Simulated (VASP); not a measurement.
CdS, 2 atoms in the cell. The structure is cubic, space group F-43m (No. 216). The conventional cell has a = 5.927 Å, b = 5.927 Å, c = 5.927 Å, α = 90.00°, β = 90.00°, γ = 90.00°. Cd (site symmetry -43m) has 4 S at 2.57 Å within 3.4 Å. S (site symmetry -43m) has 4 Cd at 2.57 Å within 3.4 Å. 

```yaml
Program: VASP 6.6.1
Task: single point
Functional: PBE
Potentials_or_basis: VASP PAW PBE potentials, release 64 (Cd, S)
Cutoff: 500 eV
k_mesh: 8 × 8 × 8
Occupations: gaussian, width 0.02 eV
Spin: no spin polarisation
Dipole_correction: no
Further_INCAR_settings: ALGO = Normal; EDIFF = 1e-06; NBANDS = 16
```

Potentials or basis: VASP PAW PBE potentials, release 64 (Cd, S).

The run is started by

```sh
$ cat potpaw_PBE.64/Cd/POTCAR potpaw_PBE.64/S/POTCAR > POTCAR
$ mpirun -np 1 vasp_std > vasp.out
```

Hardware: 1 thread of Intel Xeon 8259CL, with other jobs on the host.

Question: How long does it take, and how much memory?

Answer: Wall time 14 s on 1 thread of Intel Xeon 8259CL, on a shared host, peak memory 0.18 GiB. Counts: scf iterations 14, k points 29.
